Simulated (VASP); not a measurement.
# NaH6 (Pm-3m) in VASP: a series of runs

The runs below take NaH6 through single point, relaxation of cell and atoms, with PBE.

Everything below comes from runs of VASP 6.6.1. Logs are shortened: lines on timing, memory, paths and dates and some standing lists are left out, and cuts for length are marked.

## (1) The cell of the first run

Symmetry: Pm-3m, No. 221, cubic system. Conventional cell: a = 4.034 Å, b = 4.034 Å, c = 4.034 Å, α = 90.00°, β = 90.00°, γ = 90.00°. Within 3.8 Å of Na (site symmetry m-3m) lie 24 H at 2.88 Å. Within 1.1 Å of H (site symmetry 4mm) lie 1 H at 0.81 Å.

## (2) Single point, PBE

Contents of INCAR:

```
SYSTEM = NaH6
PREC     = Accurate       ! precision mode
ENCUT    = 500            ! plane-wave cutoff, eV
EDIFF    = 1E-6           ! SCF threshold, eV
ISMEAR   = 0              ! smearing method
SIGMA    = 0.2            ! smearing width, eV
LREAL    = .False.        ! projectors in reciprocal space
LASPH    = .True.         ! aspherical terms in the spheres
NELM     = 120            ! most SCF steps
ALGO     = Normal         ! electronic algorithm
ISIF     = 2              ! what is computed and relaxed
LWAVE    = .False.        ! write WAVECAR
LCHARG   = .True.         ! write CHGCAR
GGA      = PE             ! functional
LELF     = .True.         ! ELF
LVHAR    = .True.       
NBANDS   = 16             ! bands
GGA_COMPAT= .False.
```

Contents of KPOINTS:

```
regular mesh
0
Gamma
  6 6 6
  0 0 0
```

Contents of POSCAR:

```
NaH6
1.0
    4.0335219257      0.0000000000      0.0000000000
    0.0000000000      4.0335219257      0.0000000000
    0.0000000000      0.0000000000      4.0335219257
Na H
1 6
Direct
    0.5000000000      0.5000000000      0.5000000000
    0.0000000000      0.0000000000      0.3991693561
    0.0000000000      0.0000000000      0.6008306439
    0.3991693561      0.0000000000      0.0000000000
    0.6008306439      0.0000000000      0.0000000000
    0.0000000000      0.3991693561      0.0000000000
    0.0000000000      0.6008306439      0.0000000000
```

Potentials or basis: VASP PAW PBE potentials, release 64 (Na_pv, H).

The run is started by

```console
$ cat potpaw_PBE.64/Na_pv/POTCAR potpaw_PBE.64/H/POTCAR > POTCAR
$ mpirun -np 1 vasp_std > vasp.out
```

OUTCAR:

```text
SYSTEM = NaH6
   PREC = Accurate
   ENCUT = 500
   EDIFF = 1E-6
   ISMEAR = 0
   LREAL = .False.
   LASPH = .True.
   NELM = 120
   ISIF = 2
   GGA = PE

 ion  position               nearest neighbor table
   1  0.500  0.500  0.500-
   2  0.000  0.000  0.399-   3 0.81
   3  0.000  0.000  0.601-   2 0.81
   4  0.399  0.000  0.000-   5 0.81
   5  0.601  0.000  0.000-   4 0.81
   6  0.000  0.399  0.000-   7 0.81
   7  0.000  0.601  0.000-   6 0.81

  LATTYP: Found a simple cubic cell.
 ALAT       =     4.0335219257

  Lattice vectors:

 A1 = (   4.0335219257,   0.0000000000,   0.0000000000)
 A2 = (   0.0000000000,   4.0335219257,   0.0000000000)
 A3 = (   0.0000000000,   0.0000000000,   4.0335219257)

Analysis of symmetry for initial positions (statically):
=====================================================================
 Subroutine PRICEL returns:
 Original cell was already a primitive cell.

 Routine SETGRP: Setting up the symmetry group for a
 simple cubic supercell.

 Subroutine GETGRP returns: Found 48 space group operations
 (whereof 48 operations were pure point group operations)
 out of a pool of 48 trial point group operations.

The static configuration has the point symmetry O_h .

Analysis of symmetry for dynamics (positions and initial velocities):
=====================================================================
 Subroutine PRICEL returns:
 Original cell was already a primitive cell.

 Routine SETGRP: Setting up the symmetry group for a
 simple cubic supercell.

 Subroutine GETGRP returns: Found 48 space group operations
 (whereof 48 operations were pure point group operations)
 out of a pool of 48 trial point group operations.

The dynamic configuration has the point symmetry O_h .

 Subroutine INISYM returns: Found 48 space group operations
 (whereof 48 operations are pure point group operations),
 and found     1 'primitive' translations

----------------------------------------------------------------------------------------

                                     Primitive cell

  volume of cell :      65.6226

  direct lattice vectors                    reciprocal lattice vectors
     4.033521926  0.000000000  0.000000000     0.247922292  0.000000000  0.000000000
     0.000000000  4.033521926  0.000000000     0.000000000  0.247922292  0.000000000
     0.000000000  0.000000000  4.033521926     0.000000000  0.000000000  0.247922292

  length of vectors
     4.033521926  4.033521926  4.033521926     0.247922292  0.247922292  0.247922292

  position of ions in fractional coordinates (direct lattice)
     0.500000000  0.500000000  0.500000000
     0.000000000  0.000000000  0.399169356
     0.000000000  0.000000000  0.600830644
     0.399169356  0.000000000  0.000000000
     0.600830644  0.000000000  0.000000000
     0.000000000  0.399169356  0.000000000
     0.000000000  0.600830644  0.000000000

  ion indices of the primitive-cell ions
   primitive index   ion index
                 1           1
                 2           2
                 3           3
                 4           4
                 5           5
                 6           6
                 7           7

----------------------------------------------------------------------------------------

 KPOINTS: regular mesh

Automatic generation of k-mesh.
 Grid dimensions read from file:
 generate k-points for:    6    6    6

 Generating k-lattice:

  Cartesian coordinates                     Fractional coordinates (reciprocal lattice)
     0.041320382  0.000000000  0.000000000     0.166666667  0.000000000  0.000000000
     0.000000000  0.041320382  0.000000000     0.000000000  0.166666667  0.000000000
     0.000000000  0.000000000  0.041320382     0.000000000  0.000000000  0.166666667

  Length of vectors
     0.041320382  0.041320382  0.041320382

  Shift w.r.t. Gamma in fractional coordinates (k-lattice)
     0.000000000  0.000000000  0.000000000

 Subroutine IBZKPT returns following result:
 ===========================================

 Found     20 irreducible k-points:

 Following reciprocal coordinates:
            Coordinates               Weight
  0.000000  0.000000  0.000000      1.000000
  0.166667  0.000000  0.000000      6.000000
  0.333333  0.000000  0.000000      6.000000
  0.500000  0.000000  0.000000      3.000000
  0.166667  0.166667  0.000000     12.000000
  0.333333  0.166667  0.000000     24.000000
[... 12 lines left out ...]
  0.500000  0.500000  0.333333      6.000000
  0.500000  0.500000  0.500000      1.000000
   k-points           NKPTS =     20   k-points in BZ     NKDIM =     20   number of bands    NBANDS=     16
   number of dos      NEDOS =    301   number of ions     NIONS =      7
   total plane-waves  NPLWV =  27000
   dimension x,y,z NGX =    30 NGY =   30 NGZ =   30
   dimension x,y,z NGXF=    60 NGYF=   60 NGZF=   60
   ions per type =               1   6
   NGX,Y,Z   is equivalent  to a cutoff of  12.36, 12.36, 12.36 a.u.
   NGXF,Y,Z  is equivalent  to a cutoff of  24.73, 24.73, 24.73 a.u.
 SYSTEM =  NaH6
   PREC   = accura    normal or accurate (medium, high low for compatibility)
   ISTART =      0    job   : 0-new  1-cont  2-samecut
   ICHARG =      2    charge: 1-file 2-atom 10-const
   ISPIN  =      1    spin polarized calculation?
   LNONCOLLINEAR =      F non collinear calculations
   LSORBIT =      F    spin-orbit coupling
   LASPH  =      T    aspherical Exc in radial PAW
   ENCUT  =  500.0 eV  36.75 Ry    6.06 a.u.   7.35  7.35  7.35*2*pi/ulx,y,z
   NELM   =    120;   NELMIN=  2; NELMDL= -5     # of ELM steps
   EDIFF  = 0.1E-05   stopping-criterion for ELM
   LREAL  =      F    real-space projection
   EDIFFG = 0.1E-04   stopping-criterion for IOM
   NSW    =      0    number of steps for IOM
   IBRION =     -1    ionic relax: 0-MD 1-quasi-New 2-CG
   NFREE  =      0    steps in history (QN), initial steepest desc. (CG)
   ISIF   =      2    stress and relaxation
   ISYM   =      2    0-nonsym 1-usesym 2-fastsym
   POTIM  = 0.5000    time-step for ionic-motion
   TEBEG  =    0.0;   TEEND  =   0.0 temperature during run
   PSTRESS=    0.0 pullay stress
   NELECT =      13.0000    total number of electrons
   NUPDOWN=      -1.0000    fix difference up-down
   EMIN   =  10.00;   EMAX   =-10.00  energy-range for DOS
   EFERMI =   0.00;   METHOD = LEGACY
   ISMEAR =     0;   SIGMA  =   0.20  broadening in eV -4-tet -1-fermi 0-gaus
   EFERMI_NEDOS =   21; number of points for ismear=-14 and -15
   IALGO  =     38    algorithm
   IMIX   =      4    mixing-type and parameters
     AMIX     =   0.40;   BMIX     =  1.00
     AMIX_MAG =   1.60;   BMIX_MAG =  1.00
  volume/ion in A,a.u.               =       9.37        63.26
  Fermi-wavevector in a.u.,A,eV,Ry     =   0.954344  1.803448 12.391807  0.910772
  Thomas-Fermi vector in A             =   2.083082
   LORBIT       =      0    0 simple, 1 ext, 2 COOP (PROOUT), +10 PAW based schemes
   GGA     = PE    functional components
   LHFCALC =     F    Hartree Fock is set to
   AEXX    =    0.0000 exact exchange contribution
   IVDW    =     0    specifies the selected vdW correction
   LEPSILON=     F    determine dielectric tensor
   LRPA    =     F    only Hartree local field effects (RPA)
 non-spin polarized calculation
 Gauss-broadening in eV      SIGMA  =   0.20
  energy-cutoff  :      500.00
  volume of cell :       65.62
 maximum number of plane-waves:      1743
 NGX is ok and might be reduce to    30
   NGX = 15   NGY = 15   NGZ = 15

 number of electron      12.9999966 magnetization

 Free energy of the ion-electron system (eV)
  ---------------------------------------------------
  ext. energy  EPLUGINS =         0.00000000
  ---------------------------------------------------
  free energy    TOTEN  =       -20.16257534 eV

  energy without entropy =      -20.11190827  energy(sigma->0) =      -20.13724180

 E-fermi :   1.9100     XC(G=0):  -7.3114

 val. band max:        1.9089503877   @ k =   0.3333   0.3333   0.0000
 cond. band min:       1.9379202647   @ k =   0.3333   0.1667   0.1667
 fundamental gap:      0.0289698770
 Fermi energy:         1.9100448631

 k-point     1 :       0.0000    0.0000    0.0000
  band No.  band energies     occupation
      1     -25.0545      2.00000
      2     -25.0545      2.00000
      3     -25.0545      2.00000
      4      -9.4838      2.00000
      5      -5.7536      2.00000
      6      -5.7536      2.00000
[... 8 lines left out ...]
     15      11.0340      0.00000
     16      11.0340      0.00000

 k-point     2 :       0.1667    0.0000    0.0000
  band No.  band energies     occupation
      1     -25.0566      2.00000
      2     -25.0543      2.00000
      3     -25.0543      2.00000
      4      -9.3101      2.00000
      5      -6.0484      2.00000
      6      -5.7253      2.00000
[... 8 lines left out ...]
     15      10.7733      0.00000
     16      12.0387      0.00000

 k-point     3 :       0.3333    0.0000    0.0000
  band No.  band energies     occupation
      1     -25.0610      2.00000
      2     -25.0539      2.00000
      3     -25.0539      2.00000
      4      -8.8391      2.00000
      5      -6.7604      2.00000
      6      -5.6678      2.00000
[... 8 lines left out ...]
     15      12.2188      0.00000
     16      12.2188      0.00000

 k-point     4 :       0.5000    0.0000    0.0000
  band No.  band energies     occupation
      1     -25.0632      2.00000
      2     -25.0537      2.00000
      3     -25.0537      2.00000
      4      -8.4240      2.00000
      5      -7.2930      2.00000
      6      -5.6389      2.00000
[... 8 lines left out ...]
     15      12.3894      0.00000
     16      12.3894      0.00000

 k-point     5 :       0.1667    0.1667    0.0000
  band No.  band energies     occupation
      1     -25.0565      2.00000
      2     -25.0563      2.00000
      3     -25.0541      2.00000
      4      -9.1404      2.00000
      5      -6.1338      2.00000
      6      -5.8728      2.00000
[... 8 lines left out ...]
     15      10.5961      0.00000
     16      11.9685      0.00000

 k-point     6 :       0.3333    0.1667    0.0000
  band No.  band energies     occupation
      1     -25.0607      2.00000
      2     -25.0560      2.00000
      3     -25.0537      2.00000
      4      -8.6774      2.00000
      5      -6.7250      2.00000
      6      -5.8733      2.00000
[... 8 lines left out ...]
     15      10.7572      0.00000
     16      11.4223      0.00000
[... 191 lines left out ...]
 k-point    17 :       0.3333    0.3333    0.3333
  band No.  band energies     occupation
      1     -25.0596      2.00000
      2     -25.0593      2.00000
      3     -25.0593      2.00000
      4      -7.7188      2.00000
      5      -6.6430      2.00000
      6      -6.6430      2.00000
[... 8 lines left out ...]
     15      12.7795      0.00000
     16      12.7795      0.00000

 k-point    18 :       0.5000    0.3333    0.3333
  band No.  band energies     occupation
      1     -25.0614      2.00000
      2     -25.0592      2.00000
      3     -25.0590      2.00000
      4      -7.3549      2.00000
      5      -6.9563      2.00000
      6      -6.6013      2.00000
[... 8 lines left out ...]
     15      12.8113      0.00000
     16      13.2895      0.00000

 k-point    19 :       0.5000    0.5000    0.3333
  band No.  band energies     occupation
      1     -25.0611      2.00000
      2     -25.0611      2.00000
      3     -25.0588      2.00000
      4      -6.9649      2.00000
      5      -6.9058      2.00000
      6      -6.9058      2.00000
[... 8 lines left out ...]
     15      11.7285      0.00000
     16      14.0152      0.00000

 k-point    20 :       0.5000    0.5000    0.5000
  band No.  band energies     occupation
      1     -25.0608      2.00000
      2     -25.0608      2.00000
      3     -25.0608      2.00000
      4      -6.8619      2.00000
      5      -6.8619      2.00000
      6      -6.8619      2.00000
[... 8 lines left out ...]
     15      12.5919      0.00000
     16      12.5919      0.00000

------------------------ aborting loop because EDIFF is reached ----------------------------------------

  FORCE on cell =-STRESS in cart. coord.  units (eV):
  Direction    XX          YY          ZZ          XY          YZ          ZX
  --------------------------------------------------------------------------------------
  -------------------------------------------------------------------------------------
  Total       -0.0496668     -0.0496668     -0.0496668     -0.0000000     -0.0000000     -0.0000000
  in kB       -1.2126158     -1.2126158     -1.2126158     -0.0000000     -0.0000000     -0.0000000
  external PRESSURE =      -1.2126158 kB  Pullay stress =       0.0000000 kB

 VOLUME and BASIS-vectors are now :
 -----------------------------------------------------------------------------
  energy-cutoff  :      500.00
  volume of cell :       65.62
      direct lattice vectors                 reciprocal lattice vectors
     4.033521926  0.000000000  0.000000000     0.247922292  0.000000000  0.000000000
     0.000000000  4.033521926  0.000000000     0.000000000  0.247922292  0.000000000
     0.000000000  0.000000000  4.033521926     0.000000000  0.000000000  0.247922292

 POSITION                                       TOTAL-FORCE (eV/Angst)
 -----------------------------------------------------------------------------------
      2.01676      2.01676      2.01676        -0.000000      0.000000     -0.000000
      0.00000      0.00000      1.61006        -0.000000      0.000000     -0.033039
      0.00000      0.00000      2.42346        -0.000000      0.000000      0.033039
      1.61006      0.00000      0.00000        -0.033039      0.000000     -0.000000
      2.42346      0.00000      0.00000         0.033039      0.000000      0.000000
      0.00000      1.61006      0.00000        -0.000000     -0.033039     -0.000000
      0.00000      2.42346      0.00000        -0.000000      0.033039      0.000000
 -----------------------------------------------------------------------------------
    total drift:                                0.000000      0.000000      0.000000

  FREE ENERGIE OF THE ION-ELECTRON SYSTEM (eV)
  ---------------------------------------------------
  free  energy   TOTEN  =       -20.1625753360 eV

  energy  without entropy=      -20.1119082723  energy(sigma->0) =      -20.13724180
```

Run time: 19 s. Hardware: 1 thread of Intel Xeon 8481C, shared host; peak memory 0.17 GiB.

Results:

| Property | Result |
| --- | --- |
| Free energy | -20.1626 eV |
| Pressure | -0.1 GPa |
| Largest force | 0.033 eV/Å |
| Band gap on the k mesh | zero (an odd number of electrons rules out a gap without spin polarisation) |

Forces in eV/Å, atoms in the order of the input:
```
Na   0.000  0.000  0.000
H    0.000  0.000 -0.033
H    0.000  0.000  0.033
H   -0.033  0.000  0.000
H    0.033  0.000  0.000
H    0.000 -0.033  0.000
H    0.000  0.033  0.000
```

Caveat: an odd number of electrons without spin polarisation forces a metal; a magnetic or distorted state may lie lower.

(Continued in part 2 of 2.)

The gap in the log of VASP goes by the Fermi energy; the results here count the filled bands.